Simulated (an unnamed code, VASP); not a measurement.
## Al3Cu2 in VASP and in the unnamed code

The input POSCAR:

```
Al3Cu2
1.0
    4.0919516368      0.0000000000      0.0000000000
   -2.0459758184      3.5437340685      0.0000000000
    0.0000000000      0.0000000000      4.9927787000
Al Cu
3 2
Direct
    0.0000000000      0.0000000000      0.0000000000
    0.3333333300      0.6666666700      0.3499253500
    0.6666666700      0.3333333300      0.6500746500
    0.3333333300      0.6666666700      0.8395121300
    0.6666666700      0.3333333300      0.1604878700
```

INCAR.step1

```
SYSTEM = Al3Cu2
PREC     = Accurate       ! precision mode
ENCUT    = 600            ! plane-wave cutoff, eV
ISMEAR   = 0              ! smearing method
SIGMA    = 0.1            ! smearing width, eV
LREAL    = .FALSE.        ! projectors in reciprocal space
LASPH    = .TRUE.         ! aspherical terms in the spheres
NELM     = 80             ! most SCF steps
GGA      = PE             ! functional
ALGO     = Normal         ! electronic algorithm
EDIFF    = 1E-4           ! SCF threshold, eV
LWAVE    = .TRUE.         ! write WAVECAR
LCHARG   = .FALSE.        ! write CHGCAR
KPAR     = 4
```

INCAR.step2

```
SYSTEM = Al3Cu2
PREC     = Accurate       ! precision mode
ENCUT    = 600            ! plane-wave cutoff, eV
EDIFF    = 1E-6           ! SCF threshold, eV
ISMEAR   = 0              ! smearing method
SIGMA    = 0.1            ! smearing width, eV
LREAL    = .FALSE.        ! projectors in reciprocal space
LASPH    = .TRUE.         ! aspherical terms in the spheres
NELM     = 80             ! most SCF steps
ALGO     = Normal         ! electronic algorithm
ISIF     = 3              ! what is computed and relaxed
LWAVE    = .FALSE.        ! write WAVECAR
LCHARG   = .FALSE.        ! write CHGCAR
METAGGA  = R2SCAN         ! meta-GGA
LMIXTAU  = .TRUE.       
IBRION   = 2              ! ionic algorithm
NSW      = 100            ! ionic steps
EDIFFG   = -0.01          ! ionic threshold
ISTART   = 1            
KPAR     = 4
```

File KPOINTS:

```
Automatic mesh
0
G
  12 12 8
  0 0 0
```

Input for the unnamed code:

```yaml
crystal:
  lattice:
    - [4.0919516368, 0.0, 0.0]
    - [-2.0459758184, 3.5437340685, 0.0]
    - [0.0, 0.0, 4.9927787]
  atoms:
    - { symbol: Al, position: [0.0, 0.0, 0.0] }
    - { symbol: Al, position: [0.33333333, 0.66666667, 0.34992535] }
    - { symbol: Al, position: [0.66666667, 0.33333333, 0.65007465] }
    - { symbol: Cu, position: [0.33333333, 0.66666667, 0.83951213] }
    - { symbol: Cu, position: [0.66666667, 0.33333333, 0.16048787] }
basis:
  ecutwfc: 500
kpoints:
  mp_grid: { grid: [12, 12, 8] }
hamiltonian:
  xc: r2scan
scf:
  occupations: { method: gaussian, width: 0.1 }
output:
  forces: true
  stress: true
  eigenvalues: true
relax:
  adjacent_minimum: "off"
  f_tol: 0.01
  max_steps: 80
  cell: { stress_tol: 0.05 }
```

Alike in both runs: task relaxation of cell and atoms; functional r2SCAN; k mesh 12 × 12 × 8; occupations gaussian, width 0.1 eV; no spin polarisation.

|  | VASP | unnamed code |
| --- | --- | --- |
| version | VASP 6.6.1 | unnamed code |
| potentials or method | VASP PAW PBE potentials, release 64 (Al, Cu) | scalar-relativistic, plane waves, PAW |
| plane-wave cutoff (eV) | 600 | 500 |
| valence electrons in the cell | 31 | 47 |

|  | VASP | unnamed code | unnamed code less VASP |
| --- | --- | --- | --- |
| gap on the k mesh at the Fermi level, each at its own relaxed structure (eV) | none | none | - |
| relaxed volume (Å³/atom) | 14.53 | 14.54 | +0.012 |
| relaxed length of the cell vector where the two differ most in proportion (Å) | 4.989 | 4.990 | +0.0015 |

VASP's potentials were made for PBE, not for r2SCAN. A gap of «none» marks a metal or a gap that the smearing closes. VASP's potentials hold 31 valence electrons a cell and the unnamed code's 47, so a difference there can come from the potentials and not from the codes.

Time and hardware:

|  | VASP | unnamed code |
| --- | --- | --- |
| wall time | not given | 128 s |
| run on | 4 cores (one MPI rank each) | 1 thread |
| processor | virtual AMD Turin | Arm Neoverse V2 |
| launch command | `mpirun -np 4 vasp_std > vasp.out` | `dft run input.yaml --threads 1 --pin off --max-ram 2560MiB --backend cpu --events-out ev --progress --plain --runs-dir out` |

Each time is that of a single run on a host shared with other jobs, which can slow it. The unnamed code's time covers its whole relaxation, of 4 steps. The unnamed code was a development build. These times show the scale of the cost.
